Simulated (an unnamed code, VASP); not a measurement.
## In2O3: VASP beside the unnamed code

File INCAR:

```
PREC = Accurate ; ENCUT = 520
EDIFF = 1E-6 ; ISMEAR = 0
SIGMA = 0.01 ; LREAL = F
LASPH = T ; NELM = 80
ALGO = Normal ; ISIF = 2
LWAVE = F ; LCHARG = F
GGA = PE ; NBANDS = 30
```

KPOINTS

```
Automatic mesh
0
Gamma
  9 9 4
```

File POSCAR:

```
In2O3
1.0
    3.5016135639      0.0000000000      0.0000000000
   -1.7508067820      3.0324863006      0.0000000000
    0.0000000000      0.0000000000      6.4891174048
In O
2 3
Direct
    0.3333333333      0.6666666667      0.2315476735
    0.6666666667      0.3333333333      0.7684523265
    0.0000000000      0.0000000000      0.0000000000
    0.3333333333      0.6666666667      0.6577844869
    0.6666666667      0.3333333333      0.3422155131
```

Input for the unnamed code:

```yaml
crystal:
  lattice:
    - [3.5016135639, 0.0, 0.0]
    - [-1.750806782, 3.0324863006, 0.0]
    - [0.0, 0.0, 6.4891174048]
  atoms:
    - { symbol: In, position: [0.3333333333, 0.6666666667, 0.2315476735] }
    - { symbol: In, position: [0.6666666667, 0.3333333333, 0.7684523265] }
    - { symbol: O, position: [0.0, 0.0, 0.0] }
    - { symbol: O, position: [0.3333333333, 0.6666666667, 0.6577844869] }
    - { symbol: O, position: [0.6666666667, 0.3333333333, 0.3422155131] }
kpoints:
  mp_grid: { grid: [9, 9, 4] }
hamiltonian:
  xc: pbe
scf:
  occupations: { method: fixed }
  n_extra_bands: 5
output:
  forces: true
  stress: true
  eigenvalues: true
```

Alike in both runs: task single point; functional PBE; k mesh 9 × 9 × 4; no spin polarisation.

|  | VASP | unnamed code |
| --- | --- | --- |
| version | VASP 6.6.1 | unnamed code |
| potentials or method | VASP PAW PBE potentials, release 64 (In_d, O) | plane waves, PAW |
| plane-wave cutoff (eV) | 520 | 420 |
| occupations | gaussian, width 0.01 eV | fixed |
| valence electrons in the cell | 44 | 44 |

VASP gave:

```
gap on the k mesh at the Fermi level (eV)                     : 0.25
pressure (GPa)                                                : -7.3
traceless stress, the component that is largest in VASP (GPa) : 2.21
rms of the force components (eV/Å)                            : 0.115
```

Q: Estimate the unnamed code's values.

A: gap on the k mesh at the Fermi level (eV): 0.27; pressure (GPa): -7.7; traceless stress, the component that is largest in VASP (GPa): 2.49; rms of the force components (eV/Å): 0.121.

Atom by atom the forces differ by 0.007 eV/Å (rms over components).

Time and hardware:

|  | VASP | unnamed code |
| --- | --- | --- |
| wall time | not given | 2.6 s |
| run on | 1 core | 2 threads |
| processor | Intel Xeon Platinum 8488C (Sapphire Rapids) | Arm Neoverse V1 |
| launch command | `mpirun -np 1 vasp_std > vasp.out` | `dft run input.yaml --threads 2 --pin off --max-ram 3686MiB --backend cpu --events-out ev --progress --plain --runs-dir out` |

Each run was timed once on a host shared with other jobs, which can slow it. A time includes anything else that the run computed. The unnamed code was a development build. These times show the scale of the cost.
